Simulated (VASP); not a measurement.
**GaSb: single point with PBE**

The system is GaSb, a slab with vacuum.

```
Ga Sb
1.0
     4.32610    0.00000    0.00000
    -2.16305    3.74651    0.00000
     0.00000    0.00000   24.60000
Ga Sb
1 1
Direct
  0.33333 0.66667 0.32022
  0.66667 0.33333 0.34645
```

| Item | Value |
| --- | --- |
| Program | VASP 6.6.1 |
| Task | single point |
| Functional | PBE |
| Potentials or basis | VASP PAW PBE potentials, release 64 (Ga_d, Sb) |
| Cutoff | 400 eV |
| k mesh | 6 × 6 × 1 |
| Occupations | gaussian, width 0.01 eV |
| Spin | no spin polarisation |

```yaml
Largest_force: 0.208 eV/Å
Band_gap_on_the_k_mesh: 0.89 eV (least direct gap 0.95 eV)
```

Forces on the atoms (eV/Å):
```
Ga   0.000  0.000 -0.208
Sb   0.000  0.000  0.208
```

Levels at points of the mesh, in eV from the valence-band top:
```tsv
k point	band 6	band 7	band 8	band 9	band 10	band 11	band 12	band 13
(0.00, 0.00, 0.00)	-10.06	-2.44	-0.07	-0.07	0.89	3.06	4.22	4.22
(0.50, 0.00, 0.00)	-8.56	-5.85	-1.44	-0.54	1.35	2.25	5.74	6.47
(0.00, 0.50, 0.00)	-8.56	-5.85	-1.44	-0.54	1.35	2.25	5.74	6.47
(0.50, 0.50, 0.00)	-8.56	-5.85	-1.44	-0.54	1.35	2.25	5.74	6.47
```

Run time: 2.2 min on 1 thread of Intel Xeon 8481C, with other jobs on the host, peak memory 0.41 GiB.

Caveat: spin-orbit coupling is left out, which moves the levels of the heavy elements.
